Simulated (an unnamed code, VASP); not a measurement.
# B: VASP beside the unnamed code

Contents of INCAR:

```
SYSTEM = B
  ALGO = Normal
  EDIFF = 1E-6
  ENCUT = 520
  ISIF = 2
  ISMEAR = -1
  LASPH = .TRUE.
  LCHARG = .FALSE.
  LREAL = .FALSE.
  LWAVE = .FALSE.
  NBANDS = 10
  NELM = 60
  PREC = Accurate
  SIGMA = 0.1
```

Contents of KPOINTS:

```
k-points
0
G
  15 15 15
  0 0 0
```

The input POSCAR:

```
B
1.0
    0.0000000000      2.0534685046      2.0534685046
    2.0534685046      0.0000000000      2.0534685046
    2.0534685046      2.0534685046      0.0000000000
B
2
Direct
    0.1250000000      0.1250000000      0.1250000000
    0.8750000000      0.8750000000      0.8750000000
```

Input for the unnamed code:

```yaml
crystal:
  lattice:
    - [0.0, 2.0534685046, 2.0534685046]
    - [2.0534685046, 0.0, 2.0534685046]
    - [2.0534685046, 2.0534685046, 0.0]
  atoms:
    - { symbol: B, position: [0.125, 0.125, 0.125] }
    - { symbol: B, position: [0.875, 0.875, 0.875] }
hamiltonian:
  xc: lda
  pseudopotentials:
    kind: paw
    paw:
      B: "pseudopotentials/B.paw"
basis:
  ecutwfc: 420
  fft_grid_basis: typed
kpoints:
  mp_grid: { grid: [15, 15, 15], shift: [0, 0, 0] }
magnetization:
  spin_polarized: false
scf:
  occupations: { method: fermi_dirac, width: 0.1 }
  lower_state_search: "off"
output:
  stress: true
```

Alike in both runs: task single point; functional LDA; k mesh 15 × 15 × 15; occupations fermi-dirac, width 0.1 eV; no spin polarisation.

```csv
,VASP,unnamed code
version,VASP 6.6.1,unnamed code
potentials or method,"VASP PAW LDA potentials, release 64 (B), cutoff 520 eV","plane waves (420 eV) with PAW, scalar-relativistic"
valence electrons in the cell,6,6
```

```csv
,VASP,unnamed code,unnamed code less VASP
pressure (GPa),-12.7,-12.8,-0.14
```

LDA's correlation is that of Perdew and Zunger in VASP and of Perdew and Wang (1992) in the unnamed code.
